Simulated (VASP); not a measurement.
Wanted: the native input for a VASP 6.6.1 run.

```
Task                               : single point
Functional                         : HSE06
Potentials or basis                : VASP PAW PBE potentials, release 64 (Te, Pb_d)
Cutoff                             : 400 eV
k mesh                             : 4 × 4 × 4
Occupations                        : gaussian, width 0.01 eV
Spin                               : no spin polarisation
Dipole correction                  : no
Grid for exact exchange (PRECFOCK) : Normal
Further INCAR settings             : ALGO = Normal; EDIFF = 1e-06; NBANDS = 17
Share of exact exchange            : 0.25
Screening parameter                : 0.2079 1/Å
```

The system is TePb.

```
CELL_PARAMETERS angstrom
0.00000 3.26786 3.26786
3.26786 0.00000 3.26786
3.26786 3.26786 0.00000
ATOMIC_POSITIONS crystal
Te 0.50000 0.50000 0.50000
Pb 0.00000 0.00000 0.00000
```

One way to write it, as run:

POSCAR

```
TePb
1.0
    0.0000000000      3.2678555452      3.2678555452
    3.2678555452      0.0000000000      3.2678555452
    3.2678555452      3.2678555452      0.0000000000
Te Pb
1 1
Direct
    0.5000000000      0.5000000000      0.5000000000
    0.0000000000      0.0000000000      0.0000000000
```

INCAR.step1

```
SYSTEM = TePb
ALGO = Normal ; EDIFF = 1E-5
ENCUT = 400 ; GGA = PE
GGA_COMPAT = .False. ; ISIF = 2
ISMEAR = 0 ; LASPH = .True.
LCHARG = .False. ; LREAL = .False.
LWAVE = .True. ; NBANDS = 17
NELM = 120 ; PREC = Accurate
SIGMA = 0.01
```

INCAR.step2

```
SYSTEM = TePb
ALGO = Normal ; EDIFF = 1E-6
ENCUT = 400 ; GGA = PE
GGA_COMPAT = .False. ; HFSCREEN = 0.2079
ISIF = 2 ; ISMEAR = 0
ISTART = 1 ; LASPH = .True.
LCHARG = .False. ; LHFCALC = .True.
LREAL = .False. ; LWAVE = .False.
NBANDS = 17 ; NELM = 120
PREC = Accurate ; PRECFOCK = Normal
SIGMA = 0.01
```

KPOINTS

```
k-points
0
Gamma
  4 4 4
  0 0 0
```

Potentials or basis: VASP PAW PBE potentials, release 64 (Te, Pb_d).

The run is started by

```sh
$ cat potpaw_PBE.64/Te/POTCAR potpaw_PBE.64/Pb_d/POTCAR > POTCAR
$ cp INCAR.step1 INCAR
$ mpirun -np 1 vasp_std > vasp.out
$ cp INCAR.step2 INCAR
$ mpirun -np 1 vasp_std > vasp.out
```

Results of the run:

| Quantity | Value |
| --- | --- |
| Pressure | -0.5 GPa |
| Band gap on the k mesh | 1.17 eV |

Caveat: the PAW data sets were made with another functional, which shifts forces and pressure a little; spin-orbit coupling is left out, which moves the levels of the heavy elements.

Wall time 16 min on 1 thread of Intel Xeon 8259CL, with other jobs on the host, peak memory 0.28 GiB.
